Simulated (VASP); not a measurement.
# Rh (Fm-3m) in VASP: notebook

The runs below take Rh through single point, with revPBE.

Everything below comes from runs of VASP 6.6.1. Logs are shortened: lines on timing, memory, paths and dates and some standing lists are left out, and cuts for length are marked.

## 1. The cell of the first run

Symmetry: Fm-3m, No. 225, cubic system. The conventional cell has a = 3.997 Å, b = 3.997 Å, c = 3.997 Å, α = 90.00°, β = 90.00°, γ = 90.00°. Rh (site symmetry m-3m) has 12 Rh at 2.83 Å within 3.7 Å.

## 2. Single point, revPBE (15.97 Å³/atom)

The input, INCAR:

```
SYSTEM = Rh
ALGO = Normal
EDIFF = 1E-6
ENCUT = 500
GGA = RE
GGA_COMPAT = .FALSE.
ISIF = 2
ISMEAR = -1
LASPH = .TRUE.
LCHARG = .FALSE.
LREAL = .FALSE.
LWAVE = .FALSE.
NBANDS = 14
NELM = 120
PREC = Accurate
SIGMA = 0.1
```

The input, KPOINTS:

```
k-points
0
G
  23 23 23
  0 0 0
```

The input, POSCAR:

```
Rh
1.0
    0.0000000000      1.9985881874      1.9985881874
    1.9985881874      0.0000000000      1.9985881874
    1.9985881874      1.9985881874      0.0000000000
Rh
1
Direct
    0.0000000000      0.0000000000      0.0000000000
```

Potentials or basis: VASP PAW PBE potentials, release 64 (Rh_pv).

Command:

```bash
> cat potpaw_PBE.64/Rh_pv/POTCAR > POTCAR
> mpirun -np 1 vasp_std > vasp.out
```

OUTCAR:

```text
SYSTEM = Rh
   EDIFF = 1E-6
   ENCUT = 500
   GGA = RE
   ISIF = 2
   ISMEAR = -1
   LASPH = .TRUE.
   LREAL = .FALSE.
   NELM = 120
   PREC = Accurate

 ion  position               nearest neighbor table
   1  0.000  0.000  0.000-

  LATTYP: Found a face centered cubic cell.
 ALAT       =     3.9971763748

  Lattice vectors:

 A1 = (   0.0000000000,   1.9985881874,   1.9985881874)
 A2 = (   1.9985881874,   0.0000000000,   1.9985881874)
 A3 = (   1.9985881874,   1.9985881874,   0.0000000000)

Analysis of symmetry for initial positions (statically):
=====================================================================
 Subroutine PRICEL returns:
 Original cell was already a primitive cell.

 Routine SETGRP: Setting up the symmetry group for a
 face centered cubic supercell.

 Subroutine GETGRP returns: Found 48 space group operations
 (whereof 48 operations were pure point group operations)
 out of a pool of 48 trial point group operations.

The static configuration has the point symmetry O_h .

Analysis of symmetry for dynamics (positions and initial velocities):
=====================================================================
 Subroutine PRICEL returns:
 Original cell was already a primitive cell.

 Routine SETGRP: Setting up the symmetry group for a
 face centered cubic supercell.

 Subroutine GETGRP returns: Found 48 space group operations
 (whereof 48 operations were pure point group operations)
 out of a pool of 48 trial point group operations.

The dynamic configuration has the point symmetry O_h .

 Subroutine INISYM returns: Found 48 space group operations
 (whereof 48 operations are pure point group operations),
 and found     1 'primitive' translations

----------------------------------------------------------------------------------------

                                     Primitive cell

  volume of cell :      15.9661

  direct lattice vectors                    reciprocal lattice vectors
     0.000000000  1.998588187  1.998588187    -0.250176601  0.250176601  0.250176601
     1.998588187  0.000000000  1.998588187     0.250176601 -0.250176601  0.250176601
     1.998588187  1.998588187  0.000000000     0.250176601  0.250176601 -0.250176601

  length of vectors
     2.826430520  2.826430520  2.826430520     0.433318584  0.433318584  0.433318584

  position of ions in fractional coordinates (direct lattice)
     0.000000000  0.000000000  0.000000000

  ion indices of the primitive-cell ions
   primitive index   ion index
                 1           1

----------------------------------------------------------------------------------------

 KPOINTS: k-points

Automatic generation of k-mesh.
 Grid dimensions read from file:
 generate k-points for:   23   23   23

 Generating k-lattice:

  Cartesian coordinates                     Fractional coordinates (reciprocal lattice)
    -0.010877244  0.010877244  0.010877244     0.043478261  0.000000000  0.000000000
     0.010877244 -0.010877244  0.010877244     0.000000000  0.043478261  0.000000000
     0.010877244  0.010877244 -0.010877244     0.000000000  0.000000000  0.043478261

  Length of vectors
     0.018839938  0.018839938  0.018839938

  Shift w.r.t. Gamma in fractional coordinates (k-lattice)
     0.000000000  0.000000000  0.000000000

 Subroutine IBZKPT returns following result:
 ===========================================

 Found    364 irreducible k-points:

 Following reciprocal coordinates:
            Coordinates               Weight
  0.000000  0.000000  0.000000      1.000000
  0.043478  0.000000  0.000000      8.000000
  0.086957  0.000000  0.000000      8.000000
  0.130435  0.000000  0.000000      8.000000
  0.173913  0.000000  0.000000      8.000000
  0.217391  0.000000  0.000000      8.000000
[... 16 lines left out ...]
  0.478261  0.043478  0.000000     24.000000
 -0.478261  0.043478  0.000000     24.000000
 [... further k-points ...]
   k-points           NKPTS =    364   k-points in BZ     NKDIM =    364   number of bands    NBANDS=     14
   number of dos      NEDOS =    301   number of ions     NIONS =      1
   total plane-waves  NPLWV =  13824
   dimension x,y,z NGX =    24 NGY =   24 NGZ =   24
   dimension x,y,z NGXF=    48 NGYF=   48 NGZF=   48
   ions per type =               1
   NGX,Y,Z   is equivalent  to a cutoff of  14.12, 14.12, 14.12 a.u.
   NGXF,Y,Z  is equivalent  to a cutoff of  28.23, 28.23, 28.23 a.u.
 SYSTEM =  Rh
   PREC   = accura    normal or accurate (medium, high low for compatibility)
   ISTART =      0    job   : 0-new  1-cont  2-samecut
   ICHARG =      2    charge: 1-file 2-atom 10-const
   ISPIN  =      1    spin polarized calculation?
   LNONCOLLINEAR =      F non collinear calculations
   LSORBIT =      F    spin-orbit coupling
   LASPH  =      T    aspherical Exc in radial PAW
   ENCUT  =  500.0 eV  36.75 Ry    6.06 a.u.   5.15  5.15  5.15*2*pi/ulx,y,z
   NELM   =    120;   NELMIN=  2; NELMDL= -5     # of ELM steps
   EDIFF  = 0.1E-05   stopping-criterion for ELM
   LREAL  =      F    real-space projection
   EDIFFG = 0.1E-04   stopping-criterion for IOM
   NSW    =      0    number of steps for IOM
   IBRION =     -1    ionic relax: 0-MD 1-quasi-New 2-CG
   NFREE  =      0    steps in history (QN), initial steepest desc. (CG)
   ISIF   =      2    stress and relaxation
   ISYM   =      2    0-nonsym 1-usesym 2-fastsym
   POTIM  = 0.5000    time-step for ionic-motion
   TEBEG  =    0.0;   TEEND  =   0.0 temperature during run
   PSTRESS=    0.0 pullay stress
   NELECT =      15.0000    total number of electrons
   NUPDOWN=      -1.0000    fix difference up-down
   EMIN   =  10.00;   EMAX   =-10.00  energy-range for DOS
   EFERMI =   0.00;   METHOD = LEGACY
   ISMEAR =    -1;   SIGMA  =   0.10  broadening in eV -4-tet -1-fermi 0-gaus
   EFERMI_NEDOS =   21; number of points for ismear=-14 and -15
   IALGO  =     38    algorithm
   IMIX   =      4    mixing-type and parameters
     AMIX     =   0.40;   BMIX     =  1.00
     AMIX_MAG =   1.60;   BMIX_MAG =  1.00
  volume/ion in A,a.u.               =      15.97       107.74
  Fermi-wavevector in a.u.,A,eV,Ry     =   1.603388  3.029964 34.978575  2.570853
  Thomas-Fermi vector in A             =   2.700059
   LORBIT       =      0    0 simple, 1 ext, 2 COOP (PROOUT), +10 PAW based schemes
   GGA     = RE    functional components
   LHFCALC =     F    Hartree Fock is set to
   AEXX    =    0.0000 exact exchange contribution
   IVDW    =     0    specifies the selected vdW correction
   LEPSILON=     F    determine dielectric tensor
   LRPA    =     F    only Hartree local field effects (RPA)
 non-spin polarized calculation
  energy-cutoff  :      500.00
  volume of cell :       15.97
 maximum number of plane-waves:       419
 NGX is ok and might be reduce to    24

 number of electron      15.0000000 magnetization

 Free energy of the ion-electron system (eV)
  ---------------------------------------------------
  ext. energy  EPLUGINS =         0.00000000
  ---------------------------------------------------
  free energy    TOTEN  =        -6.65384920 eV

  energy without entropy =       -6.59502584  energy(sigma->0) =       -6.62443752

 E-fermi :   9.4184     XC(G=0): -13.0087

 val. band max:        9.4069522117   @ k =   0.3043   0.3043   0.0000
 cond. band min:       9.4213929679   @ k =  -0.4783   0.2609   0.1304
 fundamental gap:      0.0144407563
 Fermi energy:         9.4183882132

 k-point     1 :       0.0000    0.0000    0.0000
  band No.  band energies     occupation
      1     -36.6905      2.00000
      2     -36.6905      2.00000
      3     -36.6905      2.00000
      4       2.5634      2.00000
      5       7.0008      2.00000
      6       7.0008      2.00000
      7       7.0008      2.00000
      8       8.6357      1.99920
      9       8.6357      1.99920
     10      25.4231      0.00000
     11      30.0759      0.00000
     12      30.0759      0.00000
     13      30.0759      0.00000
     14      30.4777      0.00000

 k-point     2 :       0.0435    0.0000    0.0000
  band No.  band energies     occupation
      1     -36.6987      2.00000
      2     -36.6916      2.00000
      3     -36.6916      2.00000
      4       2.6300      2.00000
      5       6.9744      2.00000
      6       7.0251      2.00000
      7       7.0251      2.00000
      8       8.6231      1.99930
      9       8.6231      1.99930
     10      25.5039      0.00000
     11      29.6269      0.00000
     12      30.1591      0.00000
     13      30.1591      0.00000
     14      30.4780      0.00000

 k-point     3 :       0.0870    0.0000    0.0000
  band No.  band energies     occupation
      1     -36.7225      2.00000
      2     -36.6950      2.00000
      3     -36.6950      2.00000
      4       2.8256      2.00000
      5       6.9029      2.00000
      6       7.0927      2.00000
      7       7.0927      2.00000
      8       8.5919      1.99949
      9       8.5919      1.99949
     10      25.7209      0.00000
     11      28.6077      0.00000
     12      30.4017      0.00000
     13      30.4017      0.00000
     14      30.4784      0.00000
[... 324 lines left out ...]
 k-point    23 :       0.4783    0.0435    0.0000
  band No.  band energies     occupation
      1     -37.1129      2.00000
      2     -36.7555      2.00000
      3     -36.7539      2.00000
      4       4.5286      2.00000
      5       6.9172      2.00000
      6       7.0042      2.00000
      7       9.2736      1.61920
      8       9.8565      0.02471
      9      10.7266      0.00000
     10      16.9585      0.00000
     11      24.9817      0.00000
     12      29.1832      0.00000
     13      29.2984      0.00000
     14      30.4783      0.00000

 k-point    24 :      -0.4783    0.0435    0.0000
  band No.  band energies     occupation
      1     -37.1180      2.00000
      2     -36.7578      2.00000
      3     -36.7532      2.00000
      4       4.5209      2.00000
      5       6.9113      2.00000
      6       6.9878      2.00000
      7       9.3805      1.18722
      8       9.8403      0.02900
      9      10.9039      0.00000
     10      16.6985      0.00000
     11      24.9352      0.00000
     12      29.0391      0.00000
     13      29.2810      0.00000
     14      30.4783      0.00000

 [... further k-points ...]

------------------------ aborting loop because EDIFF is reached ----------------------------------------

  FORCE on cell =-STRESS in cart. coord.  units (eV):
  Direction    XX          YY          ZZ          XY          YZ          ZX
  --------------------------------------------------------------------------------------
  -------------------------------------------------------------------------------------
  Total       -1.9961359     -1.9961359     -1.9961359     -0.0000000      0.0000000     -0.0000000
  in kB     -200.3091335   -200.3091335   -200.3091335     -0.0000000      0.0000000     -0.0000000
  external PRESSURE =    -200.3091335 kB  Pullay stress =       0.0000000 kB

 VOLUME and BASIS-vectors are now :
 -----------------------------------------------------------------------------
  energy-cutoff  :      500.00
  volume of cell :       15.97
      direct lattice vectors                 reciprocal lattice vectors
     0.000000000  1.998588187  1.998588187    -0.250176601  0.250176601  0.250176601
     1.998588187  0.000000000  1.998588187     0.250176601 -0.250176601  0.250176601
     1.998588187  1.998588187  0.000000000     0.250176601  0.250176601 -0.250176601

 POSITION                                       TOTAL-FORCE (eV/Angst)
 -----------------------------------------------------------------------------------
      0.00000      0.00000      0.00000         0.000000      0.000000     -0.000000
 -----------------------------------------------------------------------------------
    total drift:                               -0.000000      0.000000      0.000000

  FREE ENERGIE OF THE ION-ELECTRON SYSTEM (eV)
  ---------------------------------------------------
  free  energy   TOTEN  =        -6.6538492040 eV

  energy  without entropy=       -6.5950258439  energy(sigma->0) =       -6.62443752
```

Run time: 71 s. Hardware: 1 thread of Intel Xeon 8481C, shared host; peak memory 0.19 GiB.

Results:

```yaml
Free_energy: -6.6538 eV
Pressure: -20.0 GPa
Band_gap_on_the_k_mesh: zero (an odd number of electrons rules out a gap without spin polarisation)
```

Caveat: the cell stands under tension; the PAW data sets were made with another functional, which shifts forces and pressure a little.

## 3. Single point, revPBE, non-collinear spin, zero start, spin-orbit coupling

This run uses another cell than the first one, of 14.26 Å³/atom.

The input, INCAR:

```
ALGO = Normal
EDIFF = 1E-6
ENCUT = 500
GGA = RE
GGA_COMPAT = F
ISIF = 2
ISMEAR = -1
LASPH = T
LCHARG = F
LMAXMIX = 4
LORBIT = 11
LORBMOM = T
LREAL = F
LSORBIT = T
LWAVE = F
MAGMOM = 0 0 0
NBANDS = 26
NELM = 200
PREC = Accurate
SIGMA = 0.1
```

The input, KPOINTS:

```
k-points
0
Gamma
  14 14 14
```

The input, POSCAR:

```
Rh
1.0
    0.0000000000      1.9244973111      1.9244973111
    1.9244973111      0.0000000000      1.9244973111
    1.9244973111      1.9244973111      0.0000000000
Rh
1
Direct
    0.0000000000      0.0000000000      0.0000000000
```

Potentials or basis: VASP PAW PBE potentials, release 64 (Rh_pv).

Command:

```bash
> cat potpaw_PBE.64/Rh_pv/POTCAR > POTCAR
> mpirun -np 1 vasp_ncl > vasp.out
```

Run time: 94 s. Hardware: 1 thread of Intel Xeon 8481C, shared host; peak memory 0.19 GiB.

It converged, with:

```
Free energy                                           : -6.9290 eV
Pressure                                              : 0.5 GPa
Net moment                                            : 0.00 μB per cell
Valence electrons inside the program's atomic spheres : Rh 13.73
```

Moments on the atoms (μB; x, y, z):
```
Rh  0.00 0.00 0.00
```

Caveat: the PAW data sets were made with another functional, which shifts forces and pressure a little.
